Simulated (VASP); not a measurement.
# Si2Ni in VASP: single point with PBE

Aim: the single point of Si2Ni with PBE.

Everything below comes from runs of VASP 6.6.1. Logs are shortened: lines on timing, memory, paths and dates and some standing lists are left out, and cuts for length are marked.

## 1. The cell of the first run

The cell holds a slab with vacuum, 6 atoms: a = 3.952 Å, b = 3.952 Å, c = 28.851 Å, α = 90.00°, β = 90.00°, γ = 120.00°.

## 2. Single point, PBE

The input, INCAR:

```
ALGO = Normal
DIPOL = 0.5 0.5 0.707
EDIFF = 1E-6
ENCUT = 520
GGA = PE
GGA_COMPAT = False
IDIPOL = 3
ISIF = 2
ISMEAR = 1
LASPH = True
LCHARG = False
LDIPOL = True
LREAL = False
LWAVE = False
NBANDS = 27
NELM = 120
NELMDL = -8
PREC = Accurate
SIGMA = 0.1
```

The input, KPOINTS:

```
k-points
0
Gamma
  12 12 1
```

The input, POSCAR:

```
Si2Ni
1.0
    3.9524619548      0.0000000000      0.0000000000
   -1.9762309774      3.4229324603      0.0000000000
    0.0000000000      0.0000000000     28.8510985302
Si Ni
4 2
Direct
    0.6666666667      0.3333333333      0.6266561550
    1.0000000000      0.0000000000      0.6783579025
    0.3333333333      0.6666666667      0.7366434436
    0.6666666667      0.3333333333      0.7839352407
    0.3333333333      0.6666666667      0.6555661385
    1.0000000000      0.0000000000      0.7602616591
```

Potentials or basis: VASP PAW PBE potentials, release 64 (Si, Ni).

The run is started by

```console
$ cat potpaw_PBE.64/Si/POTCAR potpaw_PBE.64/Ni/POTCAR > POTCAR
$ mpirun -np 1 vasp_std > vasp.out
```

OUTCAR:

```text
EDIFF = 1E-6
   ENCUT = 520
   GGA = PE
   ISIF = 2
   ISMEAR = 1
   LASPH = True
   LREAL = False
   NELM = 120
   NELMDL = -8
   PREC = Accurate

 ion  position               nearest neighbor table
   1  0.667  0.333  0.627-   5 2.43   5 2.43   5 2.43   2 2.73   2 2.73   2 2.73
   2  0.000  0.000  0.678-   6 2.36   5 2.37   5 2.37   5 2.37   1 2.73   1 2.73   1 2.73   3 2.83
                             3 2.83   3 2.83
   3  0.333  0.667  0.737-   5 2.34   6 2.38   6 2.38   6 2.38   4 2.66   4 2.66   4 2.66   2 2.83
                             2 2.83   2 2.83
   4  0.667  0.333  0.784-   6 2.38   6 2.38   6 2.38   3 2.66   3 2.66   3 2.66
   5  0.333  0.667  0.656-   3 2.34   2 2.37   2 2.37   2 2.37   1 2.43   1 2.43   1 2.43
   6  0.000  0.000  0.760-   2 2.36   3 2.38   3 2.38   3 2.38   4 2.38   4 2.38   4 2.38

  LATTYP: Found a hexagonal cell.
 ALAT       =     3.9524619548
 C/A-ratio  =     7.2995259310

  Lattice vectors:

 A1 = (   3.9524619548,   0.0000000000,   0.0000000000)
 A2 = (  -1.9762309774,   3.4229324603,   0.0000000000)
 A3 = (   0.0000000000,   0.0000000000,  28.8510985302)

Analysis of symmetry for initial positions (statically):
=====================================================================
 Subroutine PRICEL returns:
 Original cell was already a primitive cell.

 Routine SETGRP: Setting up the symmetry group for a
 hexagonal supercell.

 Subroutine GETGRP returns: Found  6 space group operations
 (whereof  6 operations were pure point group operations)
 out of a pool of 24 trial point group operations.

The static configuration has the point symmetry C_3v.

Analysis of symmetry for dynamics (positions and initial velocities):
=====================================================================
 Subroutine PRICEL returns:
 Original cell was already a primitive cell.

 Routine SETGRP: Setting up the symmetry group for a
 hexagonal supercell.

 Subroutine GETGRP returns: Found  6 space group operations
 (whereof  6 operations were pure point group operations)
 out of a pool of 24 trial point group operations.

The dynamic configuration has the point symmetry C_3v.

 Subroutine INISYM returns: Found  6 space group operations
 (whereof  6 operations are pure point group operations),
 and found     1 'primitive' translations

----------------------------------------------------------------------------------------

                                     Primitive cell

  volume of cell :     390.3268

  direct lattice vectors                    reciprocal lattice vectors
     3.952461955  0.000000000  0.000000000     0.253006863  0.146073580  0.000000000
    -1.976230977  3.422932460  0.000000000     0.000000000  0.292147161  0.000000000
     0.000000000  0.000000000 28.851098530     0.000000000  0.000000000  0.034660725

  length of vectors
     3.952461955  3.952461955 28.851098530     0.292147161  0.292147161  0.034660725

  position of ions in fractional coordinates (direct lattice)
     0.666666667  0.333333333  0.626656155
     0.000000000  0.000000000  0.678357902
     0.333333333  0.666666667  0.736643444
     0.666666667  0.333333333  0.783935241
     0.333333333  0.666666667  0.655566138
     0.000000000  0.000000000  0.760261659

  ion indices of the primitive-cell ions
   primitive index   ion index
                 1           1
                 2           2
                 3           3
                 4           4
                 5           5
                 6           6

----------------------------------------------------------------------------------------

 KPOINTS: k-points

Automatic generation of k-mesh.
 Grid dimensions read from file:
 generate k-points for:   12   12    1

 Generating k-lattice:

  Cartesian coordinates                     Fractional coordinates (reciprocal lattice)
     0.021083905  0.012172798  0.000000000     0.083333333  0.000000000  0.000000000
     0.000000000  0.024345597  0.000000000     0.000000000  0.083333333  0.000000000
     0.000000000  0.000000000  0.034660725     0.000000000  0.000000000  1.000000000

  Length of vectors
     0.024345597  0.024345597  0.034660725

  Shift w.r.t. Gamma in fractional coordinates (k-lattice)
     0.000000000  0.000000000  0.000000000

 Subroutine IBZKPT returns following result:
 ===========================================

 Found     19 irreducible k-points:

 Following reciprocal coordinates:
            Coordinates               Weight
  0.000000  0.000000  0.000000      1.000000
  0.083333 -0.000000  0.000000      6.000000
  0.166667 -0.000000  0.000000      6.000000
  0.250000 -0.000000  0.000000      6.000000
  0.333333  0.000000  0.000000      6.000000
  0.416667  0.000000  0.000000      6.000000
[... 11 lines left out ...]
  0.333333  0.250000  0.000000     12.000000
  0.333333  0.333333  0.000000      2.000000
   k-points           NKPTS =     19   k-points in BZ     NKDIM =     19   number of bands    NBANDS=     27
   number of dos      NEDOS =    301   number of ions     NIONS =      6
   total plane-waves  NPLWV = 194400
   dimension x,y,z NGX =    30 NGY =   30 NGZ =  216
   dimension x,y,z NGXF=    60 NGYF=   60 NGZF=  432
   ions per type =               4   2
   NGX,Y,Z   is equivalent  to a cutoff of  12.62, 12.62, 12.45 a.u.
   NGXF,Y,Z  is equivalent  to a cutoff of  25.24, 25.24, 24.89 a.u.
 SYSTEM =  unknown system
   PREC   = accura    normal or accurate (medium, high low for compatibility)
   ISTART =      0    job   : 0-new  1-cont  2-samecut
   ICHARG =      2    charge: 1-file 2-atom 10-const
   ISPIN  =      1    spin polarized calculation?
   LNONCOLLINEAR =      F non collinear calculations
   LSORBIT =      F    spin-orbit coupling
   LASPH  =      T    aspherical Exc in radial PAW
   ENCUT  =  520.0 eV  38.22 Ry    6.18 a.u.   7.35  7.35 53.64*2*pi/ulx,y,z
   NELM   =    120;   NELMIN=  2; NELMDL= -8     # of ELM steps
   EDIFF  = 0.1E-05   stopping-criterion for ELM
   LREAL  =      F    real-space projection
   EDIFFG = 0.1E-04   stopping-criterion for IOM
   NSW    =      0    number of steps for IOM
   IBRION =     -1    ionic relax: 0-MD 1-quasi-New 2-CG
   NFREE  =      0    steps in history (QN), initial steepest desc. (CG)
   ISIF   =      2    stress and relaxation
   ISYM   =      2    0-nonsym 1-usesym 2-fastsym
   POTIM  = 0.5000    time-step for ionic-motion
   TEBEG  =    0.0;   TEEND  =   0.0 temperature during run
   PSTRESS=    0.0 pullay stress
   NELECT =      36.0000    total number of electrons
   NUPDOWN=      -1.0000    fix difference up-down
   EMIN   =  10.00;   EMAX   =-10.00  energy-range for DOS
   EFERMI =   0.00;   METHOD = LEGACY
   ISMEAR =     1;   SIGMA  =   0.10  broadening in eV -4-tet -1-fermi 0-gaus
   EFERMI_NEDOS =   21; number of points for ismear=-14 and -15
   IALGO  =     38    algorithm
   IMIX   =      4    mixing-type and parameters
     AMIX     =   0.40;   BMIX     =  1.00
     AMIX_MAG =   1.60;   BMIX_MAG =  1.00
  volume/ion in A,a.u.               =      65.05       439.01
  Fermi-wavevector in a.u.,A,eV,Ry     =   0.739661  1.397757  7.443731  0.547099
  Thomas-Fermi vector in A             =   1.833878
   LORBIT       =      0    0 simple, 1 ext, 2 COOP (PROOUT), +10 PAW based schemes
   GGA     = PE    functional components
   LHFCALC =     F    Hartree Fock is set to
   AEXX    =    0.0000 exact exchange contribution
   IVDW    =     0    specifies the selected vdW correction
   LEPSILON=     F    determine dielectric tensor
   LRPA    =     F    only Hartree local field effects (RPA)
 non-spin polarized calculation
 Methfessel and Paxton  Order N= 1 SIGMA  =   0.10
  energy-cutoff  :      520.00
  volume of cell :      390.33
 maximum number of plane-waves:     10577
 NGX is ok and might be reduce to    30
   NGX = 15   NGY = 15   NGZ =107

 dipolmoment           0.000000      0.000000     -0.009047 electrons x Angstroem

 number of electron      36.0000020 magnetization

 dipolmoment           0.000000      0.000000      0.001200 electrons x Angstroem

 Free energy of the ion-electron system (eV)
  ---------------------------------------------------
  ext. energy  EPLUGINS =         0.00000000
  ---------------------------------------------------
  free energy    TOTEN  =       -32.81060497 eV

  energy without entropy =      -32.81026085  energy(sigma->0) =      -32.81049026

 E-fermi :  -1.6870     XC(G=0):  -3.0737

 val. band max:       -1.7150152525   @ k =   0.4167   0.0833   0.0000
 cond. band min:      -1.6364956889   @ k =   0.3333   0.1667   0.0000
 fundamental gap:      0.0785195637
 Fermi energy:        -1.6869873197

 k-point     1 :       0.0000    0.0000    0.0000
  band No.  band energies     occupation
      1     -13.9716      2.00000
      2     -12.1827      2.00000
      3      -8.6627      2.00000
      4      -6.0408      2.00000
      5      -6.0408      2.00000
      6      -5.7127      2.00000
[... 19 lines left out ...]
     26       1.7500      0.00000
     27       2.4435      0.00000

 k-point     2 :       0.0833   -0.0000    0.0000
  band No.  band energies     occupation
      1     -13.8872      2.00000
      2     -12.0998      2.00000
      3      -8.6309      2.00000
      4      -6.3779      2.00000
      5      -6.0256      2.00000
      6      -5.8513      2.00000
[... 19 lines left out ...]
     26       2.1818      0.00000
     27       2.6081      0.00000

 k-point     3 :       0.1667   -0.0000    0.0000
  band No.  band energies     occupation
      1     -13.6353      2.00000
      2     -11.8540      2.00000
      3      -8.5613      2.00000
      4      -6.9860      2.00000
      5      -6.1210      2.00000
      6      -5.9795      2.00000
[... 444 lines left out ...]
      1     -11.0834      2.00000
      2     -10.2599      2.00000
      3      -9.5787      2.00000
      4      -9.2760      2.00000
      5      -7.3674      2.00000
      6      -6.5468      2.00000
[... 19 lines left out ...]
     26       4.0166      0.00000
     27       4.3881      0.00000

 k-point    19 :       0.3333    0.3333    0.0000
  band No.  band energies     occupation
      1     -10.5338      2.00000
      2     -10.3919      2.00000
      3      -9.9040      2.00000
      4      -9.2378      2.00000
      5      -7.2250      2.00000
      6      -7.0837      2.00000
[... 19 lines left out ...]
     26       4.3353      0.00000
     27       4.5002      0.00000

------------------------ aborting loop because EDIFF is reached ----------------------------------------

 vacuum level on the upper side and lower side of the slab       (xc-potential included)        -0.002        -0.018

  FORCE on cell =-STRESS in cart. coord.  units (eV):
  Direction    XX          YY          ZZ          XY          YZ          ZX
  --------------------------------------------------------------------------------------
  -------------------------------------------------------------------------------------
  Total       -6.5808243     -6.5808243     -1.5289388      0.0000000      0.0000000      0.0000000
  in kB      -27.0123581    -27.0123581     -6.2758463      0.0000000      0.0000000      0.0000000
  external PRESSURE =     -20.1001875 kB  Pullay stress =       0.0000000 kB

 VOLUME and BASIS-vectors are now :
 -----------------------------------------------------------------------------
  energy-cutoff  :      520.00
  volume of cell :      390.33
      direct lattice vectors                 reciprocal lattice vectors
     3.952461955  0.000000000  0.000000000     0.253006863  0.146073580  0.000000000
    -1.976230977  3.422932460  0.000000000     0.000000000  0.292147161  0.000000000
     0.000000000  0.000000000 28.851098530     0.000000000  0.000000000  0.034660725

 POSITION                                       TOTAL-FORCE (eV/Angst)
 -----------------------------------------------------------------------------------
      1.97623      1.14098     18.07972        -0.000000      0.000000      0.763849
      0.00000      0.00000     19.57137         0.000000     -0.000000     -0.302238
     -0.00000      2.28195     21.25297         0.000000      0.000000     -0.003020
      1.97623      1.14098     22.61739        -0.000000     -0.000000     -0.115324
     -0.00000      2.28195     18.91380         0.000000      0.000000     -0.261184
      0.00000      0.00000     21.93438        -0.000000     -0.000000     -0.082083
 -----------------------------------------------------------------------------------
    total drift:                                0.000001     -0.000000      0.001488

  FREE ENERGIE OF THE ION-ELECTRON SYSTEM (eV)
  ---------------------------------------------------
  free  energy   TOTEN  =       -32.8106049672 eV

  energy  without entropy=      -32.8102608510  energy(sigma->0) =      -32.81049026

 vacuum level on the upper side and lower side of the slab         2.998         2.982
```

It took 6.8 min on 1 thread of Intel Xeon (Emerald Rapids), shared host; peak memory 0.57 GiB.

Results:

| Item | Value |
| --- | --- |
| Free energy | -32.8106 eV |
| Largest force | 0.764 eV/Å |
| Band gap on the k mesh | zero (bands 18 and 19 overlap by 1.75 eV) |

Forces in eV/Å, atoms in the order of the input:
```
Si   0.000  0.000  0.764
Si   0.000  0.000 -0.302
Si   0.000  0.000 -0.003
Si   0.000  0.000 -0.115
Ni   0.000  0.000 -0.261
Ni   0.000  0.000 -0.082
```

Spin polarisation is off, so any magnetic state and its effect on volume and gap are missing.

The gap in the log of VASP goes by the Fermi energy; the results here count the filled bands.